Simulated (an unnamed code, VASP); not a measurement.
**MgZn3Te4 in VASP and in the unnamed code**

```
Mg Zn Te
1.0
     4.42348    0.00000    0.00000
     0.00000    4.42348    0.00000
     0.00000    0.00000   12.56381
Mg Zn Te
1 3 4
Direct
  0.50000 0.50000 0.00000
  0.00000 0.00000 0.74242
  0.50000 0.50000 0.50000
  0.00000 0.00000 0.25758
  0.50000 0.00000 0.37888
  0.00000 0.50000 0.13616
  0.50000 0.00000 0.86384
  0.00000 0.50000 0.62112
```

Alike in both runs: task single point; functional PBE; k mesh 4 × 4 × 1; occupations gaussian, width 0.1 eV; no spin polarisation.

|  | VASP | unnamed code |
| --- | --- | --- |
| version | VASP 6.6.1 | unnamed code |
| potentials or method | VASP PAW PBE potentials, release 64 (Mg, Zn, Te) | scalar-relativistic, plane waves, PAW |
| plane-wave cutoff (eV) | 520 | 420 |
| valence electrons in the cell | 62 | 110 |

|  | VASP | unnamed code | unnamed code less VASP |
| --- | --- | --- | --- |
| gap on the k mesh at the Fermi level (eV) | 1.28 | 1.28 | +0.003 |
| least direct gap on the mesh (eV) | 1.28 | 1.28 | +0.003 |
| pressure (GPa) | 0.1 | 0.0 | -0.05 |
| traceless stress, the component that is largest in VASP (GPa) | -0.18 | -0.18 | +0.005 |
| rms of the force components (eV/Å) | 0.004 | 0.002 | -0.0025 |

Atom by atom the forces differ by 0.003 eV/Å (rms over components). VASP's potentials hold 62 valence electrons a cell and the unnamed code's 110, so a difference there can come from the potentials and not from the codes.

The k mesh is coarse, so the values compare programs but aren't converged. Spin-orbit coupling is off throughout.

Cost of the runs:

|  | VASP | unnamed code |
| --- | --- | --- |
| wall time | not given | 1.4 s |
| run on | 1 core | 4 threads |
| processor | Intel Xeon 8259CL | Intel Xeon 6975P-C (Granite Rapids) |
| launch command | `mpirun -np 1 vasp_std > vasp.out` | `dft run input.yaml --threads 4 --pin off --max-ram 8192MiB --backend cpu --events-out ev --progress --plain --runs-dir out` |

Each run was timed once on a host shared with other jobs, which can slow it. A time includes anything else that the run computed. The unnamed code was a development build. These times show the scale of the cost.
